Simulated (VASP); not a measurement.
# Ti2Ge (F-43m) in VASP: single point with PBE

Aim: the single point of Ti2Ge with PBE.

Program: VASP 6.6.1. These are calculated values, not measurements. Logs are shortened: lines on timing, memory, paths and dates and some standing lists are left out, and cuts for length are marked.

**1. The cell of the first run**

The structure is cubic, space group F-43m (No. 216). The conventional cell has a = 7.510 Å, b = 7.510 Å, c = 7.510 Å, α = 90.00°, β = 90.00°, γ = 90.00°. Ti (site symmetry 3m) has 1 Ge at 1.94 Å and 3 Ti at 2.15 Å within 2.6 Å. Within 2.6 Å of Ge (site symmetry -43m) lie 4 Ti at 1.94 Å. Ge (site symmetry -43m) has 12 Ti at 3.18 Å and 4 Ge at 3.25 Å within 4.2 Å.

The cell was generated, and may not be a known phase.

**2. Single point, PBE**

Contents of INCAR:

```
PREC = Accurate
ENCUT = 620
EDIFF = 1E-6
ISMEAR = 0
SIGMA = 0.1
LREAL = False
LASPH = True
NELM = 300
ALGO = All
ISIF = 2
LWAVE = False
LCHARG = False
GGA = PE
NBANDS = 47
GGA_COMPAT = False
ISEARCH = 1
KPAR = 4
```

Contents of KPOINTS:

```
Automatic mesh
0
Gamma
  4 4 4
```

Contents of POSCAR:

```
Ti2Ge
1.0
    0.0000000000      3.7547860300      3.7547860300
    3.7547860300      0.0000000000      3.7547860300
    3.7547860300      3.7547860300      0.0000000000
Ti Ge
4 2
Direct
    0.3989499300      0.3989499300      0.3989499300
    0.3989499300      0.3989499300      0.8031502000
    0.3989499300      0.8031502000      0.3989499300
    0.8031502000      0.3989499300      0.3989499300
    0.2500000000      0.2500000000      0.2500000000
    0.0000000000      0.0000000000      0.0000000000
```

Potentials or basis: VASP PAW PBE potentials, release 64 (Ti_sv, Ge_d).

Started as:

```bash
$ cat potpaw_PBE.64/Ti_sv/POTCAR potpaw_PBE.64/Ge_d/POTCAR > POTCAR
$ mpirun -np 4 vasp_std > vasp.out
```

OUTCAR:

```text
PREC = Accurate
   ENCUT = 620
   EDIFF = 1E-6
   ISMEAR = 0
   LREAL = False
   LASPH = True
   NELM = 300
   ISIF = 2
   GGA = PE

 ion  position               nearest neighbor table
   1  0.399  0.399  0.399-   5 1.94   3 2.15   4 2.15   2 2.15
   2  0.399  0.399  0.803-   5 1.94   3 2.15   4 2.15   1 2.15
   3  0.399  0.803  0.399-   5 1.94   2 2.15   4 2.15   1 2.15
   4  0.803  0.399  0.399-   5 1.94   2 2.15   3 2.15   1 2.15
   5  0.250  0.250  0.250-   1 1.94   2 1.94   3 1.94   4 1.94
   6  0.000  0.000  0.000-

  LATTYP: Found a face centered cubic cell.
 ALAT       =     7.5095720600

  Lattice vectors:

 A1 = (   0.0000000000,   3.7547860300,   3.7547860300)
 A2 = (   3.7547860300,   0.0000000000,   3.7547860300)
 A3 = (   3.7547860300,   3.7547860300,   0.0000000000)

Analysis of symmetry for initial positions (statically):
=====================================================================
 Subroutine PRICEL returns:
 Original cell was already a primitive cell.

 Routine SETGRP: Setting up the symmetry group for a
 face centered cubic supercell.

 Subroutine GETGRP returns: Found 24 space group operations
 (whereof 24 operations were pure point group operations)
 out of a pool of 48 trial point group operations.

The static configuration has the point symmetry T_d .

Analysis of symmetry for dynamics (positions and initial velocities):
=====================================================================
 Subroutine PRICEL returns:
 Original cell was already a primitive cell.

 Routine SETGRP: Setting up the symmetry group for a
 face centered cubic supercell.

 Subroutine GETGRP returns: Found 24 space group operations
 (whereof 24 operations were pure point group operations)
 out of a pool of 48 trial point group operations.

The dynamic configuration has the point symmetry T_d .

 Subroutine INISYM returns: Found 24 space group operations
 (whereof 24 operations are pure point group operations),
 and found     1 'primitive' translations

----------------------------------------------------------------------------------------

                                     Primitive cell

  volume of cell :     105.8731

  direct lattice vectors                    reciprocal lattice vectors
     0.000000000  3.754786030  3.754786030    -0.133163380  0.133163380  0.133163380
     3.754786030  0.000000000  3.754786030     0.133163380 -0.133163380  0.133163380
     3.754786030  3.754786030  0.000000000     0.133163380  0.133163380 -0.133163380

  length of vectors
     5.310069327  5.310069327  5.310069327     0.230645740  0.230645740  0.230645740

  position of ions in fractional coordinates (direct lattice)
     0.398949930  0.398949930  0.398949930
     0.398949930  0.398949930  0.803150200
     0.398949930  0.803150200  0.398949930
     0.803150200  0.398949930  0.398949930
     0.250000000  0.250000000  0.250000000
     0.000000000  0.000000000  0.000000000

  ion indices of the primitive-cell ions
   primitive index   ion index
                 1           1
                 2           2
                 3           3
                 4           4
                 5           5
                 6           6

----------------------------------------------------------------------------------------

 KPOINTS: Automatic mesh

Automatic generation of k-mesh.
 Grid dimensions read from file:
 generate k-points for:    4    4    4

 Generating k-lattice:

  Cartesian coordinates                     Fractional coordinates (reciprocal lattice)
    -0.033290845  0.033290845  0.033290845     0.250000000  0.000000000  0.000000000
     0.033290845 -0.033290845  0.033290845     0.000000000  0.250000000  0.000000000
     0.033290845  0.033290845 -0.033290845     0.000000000  0.000000000  0.250000000

  Length of vectors
     0.057661435  0.057661435  0.057661435

  Shift w.r.t. Gamma in fractional coordinates (k-lattice)
     0.000000000  0.000000000  0.000000000

 Subroutine IBZKPT returns following result:
 ===========================================

 Found      8 irreducible k-points:

 Following reciprocal coordinates:
            Coordinates               Weight
  0.000000  0.000000  0.000000      1.000000
  0.250000  0.000000  0.000000      8.000000
  0.500000  0.000000  0.000000      4.000000
  0.250000  0.250000  0.000000      6.000000
  0.500000  0.250000  0.000000     24.000000
 -0.250000  0.250000  0.000000     12.000000
  0.500000  0.500000  0.000000      3.000000
 -0.250000  0.500000  0.250000      6.000000
   k-points           NKPTS =      8   k-points in BZ     NKDIM =      8   number of bands    NBANDS=     47
   number of dos      NEDOS =    301   number of ions     NIONS =      6
   total plane-waves  NPLWV = 110592
   dimension x,y,z NGX =    48 NGY =   48 NGZ =   48
   dimension x,y,z NGXF=    96 NGYF=   96 NGZF=   96
   ions per type =               4   2
   NGX,Y,Z   is equivalent  to a cutoff of  15.03, 15.03, 15.03 a.u.
   NGXF,Y,Z  is equivalent  to a cutoff of  30.06, 30.06, 30.06 a.u.
 SYSTEM =  unknown system
   PREC   = accura    normal or accurate (medium, high low for compatibility)
   ISTART =      0    job   : 0-new  1-cont  2-samecut
   ICHARG =      2    charge: 1-file 2-atom 10-const
   ISPIN  =      1    spin polarized calculation?
   LNONCOLLINEAR =      F non collinear calculations
   LSORBIT =      F    spin-orbit coupling
   LASPH  =      T    aspherical Exc in radial PAW
   ENCUT  =  620.0 eV  45.57 Ry    6.75 a.u.  10.78 10.78 10.78*2*pi/ulx,y,z
   NELM   =    300;   NELMIN=  2; NELMDL= -5     # of ELM steps
   EDIFF  = 0.1E-05   stopping-criterion for ELM
   LREAL  =      F    real-space projection
   EDIFFG = 0.1E-04   stopping-criterion for IOM
   NSW    =      0    number of steps for IOM
   IBRION =     -1    ionic relax: 0-MD 1-quasi-New 2-CG
   NFREE  =      0    steps in history (QN), initial steepest desc. (CG)
   ISIF   =      2    stress and relaxation
   ISYM   =      2    0-nonsym 1-usesym 2-fastsym
   POTIM  = 0.5000    time-step for ionic-motion
   TEBEG  =    0.0;   TEEND  =   0.0 temperature during run
   PSTRESS=    0.0 pullay stress
   NELECT =      76.0000    total number of electrons
   NUPDOWN=      -1.0000    fix difference up-down
   EMIN   =  10.00;   EMAX   =-10.00  energy-range for DOS
   EFERMI =   0.00;   METHOD = LEGACY
   ISMEAR =     0;   SIGMA  =   0.10  broadening in eV -4-tet -1-fermi 0-gaus
   EFERMI_NEDOS =   21; number of points for ismear=-14 and -15
   IALGO  =     58    algorithm
   IMIX   =      4    mixing-type and parameters
     AMIX     =   0.40;   BMIX     =  1.00
     AMIX_MAG =   1.60;   BMIX_MAG =  1.00
  volume/ion in A,a.u.               =      17.65       119.08
  Fermi-wavevector in a.u.,A,eV,Ry     =   1.465832  2.770021 29.234337  2.148663
  Thomas-Fermi vector in A             =   2.581642
   LORBIT       =      0    0 simple, 1 ext, 2 COOP (PROOUT), +10 PAW based schemes
   GGA     = PE    functional components
   LHFCALC =     F    Hartree Fock is set to
   AEXX    =    0.0000 exact exchange contribution
   IVDW    =     0    specifies the selected vdW correction
   LEPSILON=     F    determine dielectric tensor
   LRPA    =     F    only Hartree local field effects (RPA)
 non-spin polarized calculation
 Gauss-broadening in eV      SIGMA  =   0.10
  energy-cutoff  :      620.00
  volume of cell :      105.87
 maximum number of plane-waves:      3727
 NGX is ok and might be reduce to    48

 number of electron      76.0000001 magnetization

 Free energy of the ion-electron system (eV)
  ---------------------------------------------------
  ext. energy  EPLUGINS =         0.00000000
  ---------------------------------------------------
  free energy    TOTEN  =       -21.73474107 eV

  energy without entropy =      -21.71294139  energy(sigma->0) =      -21.72384123

 E-fermi :   7.3181     XC(G=0): -10.9002

 val. band max:        7.2359594227   @ k =  -0.2500   0.2500   0.0000
 cond. band min:       7.3496123739   @ k =  -0.2500   0.5000   0.2500
 fundamental gap:      0.1136529513
 Fermi energy:         7.3181399376

 k-point     1 :       0.0000    0.0000    0.0000
  band No.  band energies     occupation
      1     -49.3092      2.00000
      2     -48.3305      2.00000
      3     -48.3305      2.00000
      4     -48.3305      2.00000
      5     -27.7497      2.00000
      6     -25.9744      2.00000
[... 39 lines left out ...]
     46      10.2205      0.00000
     47      10.8085      0.00000

 k-point     2 :       0.2500    0.0000    0.0000
  band No.  band energies     occupation
      1     -49.3024      2.00000
      2     -48.3388      2.00000
      3     -48.3306      2.00000
      4     -48.3306      2.00000
      5     -27.7031      2.00000
      6     -25.9795      2.00000
[... 39 lines left out ...]
     46      10.7236      0.00000
     47      10.8122      0.00000

 k-point     3 :       0.5000    0.0000    0.0000
  band No.  band energies     occupation
      1     -49.2956      2.00000
      2     -48.3473      2.00000
      3     -48.3306      2.00000
      4     -48.3306      2.00000
      5     -27.6549      2.00000
      6     -25.9850      2.00000
[... 39 lines left out ...]
     46      10.6273      0.00000
     47      10.6874      0.00000

 k-point     4 :       0.2500    0.2500    0.0000
  band No.  band energies     occupation
      1     -49.3002      2.00000
      2     -48.3415      2.00000
      3     -48.3306      2.00000
      4     -48.3306      2.00000
      5     -27.6871      2.00000
      6     -25.9953      2.00000
[... 39 lines left out ...]
     46      10.4704      0.00000
     47      10.5139      0.00000

 k-point     5 :       0.5000    0.2500    0.0000
  band No.  band energies     occupation
      1     -49.2932      2.00000
      2     -48.3500      2.00000
      3     -48.3308      2.00000
      4     -48.3307      2.00000
      5     -27.6380      2.00000
      6     -25.9956      2.00000
[... 39 lines left out ...]
     46      10.3305      0.00000
     47      10.4140      0.00000

 k-point     6 :      -0.2500    0.2500    0.0000
  band No.  band energies     occupation
      1     -49.2956      2.00000
      2     -48.3472      2.00000
      3     -48.3307      2.00000
      4     -48.3306      2.00000
      5     -27.6546      2.00000
      6     -25.9824      2.00000
[... 39 lines left out ...]
     46      10.3881      0.00000
     47      10.7107      0.00000

 k-point     7 :       0.5000    0.5000    0.0000
  band No.  band energies     occupation
      1     -49.2909      2.00000
      2     -48.3528      2.00000
      3     -48.3308      2.00000
      4     -48.3308      2.00000
      5     -27.6210      2.00000
      6     -26.0186      2.00000
[... 39 lines left out ...]
     46      10.0625      0.00000
     47      10.0840      0.00000

 k-point     8 :      -0.2500    0.5000    0.2500
  band No.  band energies     occupation
      1     -49.2909      2.00000
      2     -48.3528      2.00000
      3     -48.3308      2.00000
      4     -48.3308      2.00000
      5     -27.6209      2.00000
      6     -25.9928      2.00000
[... 39 lines left out ...]
     46      10.2819      0.00000
     47      10.4636      0.00000

------------------------ aborting loop because EDIFF is reached ----------------------------------------

  FORCE on cell =-STRESS in cart. coord.  units (eV):
  Direction    XX          YY          ZZ          XY          YZ          ZX
  --------------------------------------------------------------------------------------
  -------------------------------------------------------------------------------------
  Total       36.1248561     36.1248561     36.1248561      0.0000000      0.0000000      0.0000000
  in kB      546.6774148    546.6774148    546.6774148      0.0000000      0.0000000      0.0000000
  external PRESSURE =     546.6774148 kB  Pullay stress =       0.0000000 kB

 VOLUME and BASIS-vectors are now :
 -----------------------------------------------------------------------------
  energy-cutoff  :      620.00
  volume of cell :      105.87
      direct lattice vectors                 reciprocal lattice vectors
     0.000000000  3.754786030  3.754786030    -0.133163380  0.133163380  0.133163380
     3.754786030  0.000000000  3.754786030     0.133163380 -0.133163380  0.133163380
     3.754786030  3.754786030  0.000000000     0.133163380  0.133163380 -0.133163380

 POSITION                                       TOTAL-FORCE (eV/Angst)
 -----------------------------------------------------------------------------------
      2.99594      2.99594      2.99594         2.515238      2.515238      2.515238
      4.51363      4.51363      2.99594        -2.515238     -2.515238      2.515238
      4.51363      2.99594      4.51363        -2.515238      2.515238     -2.515238
      2.99594      4.51363      4.51363         2.515238     -2.515238     -2.515238
      1.87739      1.87739      1.87739        -0.000000     -0.000000     -0.000000
      0.00000      0.00000      0.00000        -0.000000     -0.000000     -0.000000
 -----------------------------------------------------------------------------------
    total drift:                                0.000141      0.000141      0.000142

  FREE ENERGIE OF THE ION-ELECTRON SYSTEM (eV)
  ---------------------------------------------------
  free  energy   TOTEN  =       -21.7347410682 eV

  energy  without entropy=      -21.7129418316  energy(sigma->0) =      -21.72384145
```

It took 3 min on 4 MPI ranks of AMD EPYC 7R43 (Zen 3), shared host; peak memory 0.33 GiB.

Results:

```yaml
Free_energy: -21.7347 eV
Pressure: 54.7 GPa
Largest_force: 4.357 eV/Å
Band_gap_on_the_k_mesh: zero (bands 38 and 39 overlap by 0.80 eV)
```

Forces in eV/Å, atoms in the order of the input:
```
Ti   2.515  2.515  2.515
Ti  -2.515 -2.515  2.515
Ti  -2.515  2.515 -2.515
Ti   2.515 -2.515 -2.515
Ge   0.000  0.000  0.000
Ge   0.000  0.000  0.000
```

Caveat: the k points lie up to 0.36 Å⁻¹ apart, too coarse for converged energies and pressures of a metal; forces of over 1 eV/Å act on the atoms, so gaps and moduli don't describe the material at rest.

The gap in the log of VASP goes by the Fermi energy; the results here count the filled bands.